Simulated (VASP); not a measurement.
Write the native input for VASP 6.6.1 that does the following.

```
Task                   : single point
Functional             : PBE
Potentials or basis    : VASP PAW PBE potentials, release 64 (Bi_d, O)
Cutoff                 : 520 eV
k mesh                 : 12 × 12 × 12
Occupations            : gaussian, width 0.1 eV
Spin                   : no spin polarisation
Dipole correction      : no
Further INCAR settings : ALGO = Normal; EDIFF = 1e-06; NBANDS = 28
```

The structure of BiO4 lies in POSCAR:

```
BiO4
1.0
   -2.1622034817      2.1622034817      3.1329121961
    2.1622034817     -2.1622034817      3.1329121961
    2.1622034817      2.1622034817     -3.1329121961
Bi O
1 4
Direct
    0.0000000000      0.0000000000      0.0000000000
    0.2500000000      0.7500000000      0.5000000000
    0.7500000000      0.2500000000      0.5000000000
    0.4032061090      0.4032061090      0.0000000000
    0.5967938910      0.5967938910      0.0000000000
```

The cell was generated, and may not be a known phase.

One way to write it, as run:

INCAR

```
SYSTEM = BiO4
PREC = Accurate
ENCUT = 520
EDIFF = 1E-6
ISMEAR = 0
SIGMA = 0.1
LREAL = .False.
LASPH = .True.
NELM = 80
ALGO = Normal
ISIF = 2
LWAVE = .False.
LCHARG = .False.
GGA = PE
NBANDS = 28
```

KPOINTS

```
Automatic mesh
0
Gamma
  12 12 12
  0 0 0
```

Potentials or basis: VASP PAW PBE potentials, release 64 (Bi_d, O).

Launch:

```bash
$ cat potpaw_PBE.64/Bi_d/POTCAR potpaw_PBE.64/O/POTCAR > POTCAR
$ mpirun -np 1 vasp_std > vasp.out
```

Results of the run:

* Pressure: 1.1 GPa
* Largest force: 1.229 eV/Å
* Band gap on the k mesh: zero (an odd number of electrons rules out a gap without spin polarisation)

Caveat: the standard files for N, O and F lose accuracy on very short bonds; spin-orbit coupling is left out, which moves the levels of the heavy elements; an odd number of electrons without spin polarisation forces a metal; a magnetic or distorted state may lie lower.

It took 2.4 min on 1 thread of Intel(R) Xeon(R) 6975P-C (Granite Rapids), on a shared host, peak memory 0.35 GiB.
